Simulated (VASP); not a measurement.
Set up this calculation in VASP 6.6.1, as the native input.

- Task: single point
- Functional: PBEsol
- Dispersion: D3(BJ)
- Potentials or basis: VASP PAW PBE potentials, release 64 (S, W_sv, Se)
- Cutoff: 400 eV
- k mesh: 12 × 12 × 1
- Occupations: gaussian, width 0.04 eV
- Spin: no spin polarisation
- Dipole correction: yes
- Further INCAR settings: ALGO = Normal; EDIFF = 1e-06; NBANDS = 20; NELMDL = -8

The structure of WSeS (v_r1.b) lies in POSCAR:

```
WSeS
1.0
    3.1524280129      0.0000000000      0.0000000000
   -1.5762140065      2.7300827428      0.0000000000
    0.0000000000      0.0000000000     24.5400000000
S W Se
1 1 1
Direct
    0.3333333333      0.6666666667      0.5530662572
    0.0000000000      0.0000000000      0.6160723981
    0.3333333333      0.6666666667      0.6863121277
```

These files were run (other wordings do the same):

INCAR

```
SYSTEM = WSeS
PREC = Accurate
ENCUT = 400
EDIFF = 1E-6
ISMEAR = 0
SIGMA = 0.04
LREAL = .False.
LASPH = .True.
NELM = 120
ALGO = Normal
ISIF = 2
LWAVE = .False.
LCHARG = .True.
LDIPOL = .True.
IDIPOL = 3
DIPOL = 0.5 0.5 0.618
GGA = PS
IVDW = 12
LELF = .True.
LVHAR = .True.
LVACPOTAV = .True.
NBANDS = 20
GGA_COMPAT = .False.
NELMDL = -8
```

KPOINTS

```
regular mesh
0
Gamma
  12 12 1
  0 0 0
```

Potentials or basis: VASP PAW PBE potentials, release 64 (S, W_sv, Se).

Command:

```sh
$ cat potpaw_PBE.64/S/POTCAR potpaw_PBE.64/W_sv/POTCAR potpaw_PBE.64/Se/POTCAR > POTCAR
$ mpirun -np 1 vasp_std > vasp.out
```

Results of the run:

The largest force is 0.117 eV/Å, the band gap on the k mesh is 1.75 eV, indirect (least direct gap 2.08 eV) and the dispersion energy per atom is -0.277 eV.

Caveat: the PAW data sets were made with another functional, which shifts forces and pressure a little; spin-orbit coupling is left out, which moves the levels of the heavy elements.

It took 2.3 min on 1 thread of Intel Xeon 6975P-C, on a shared host, peak memory 0.33 GiB.
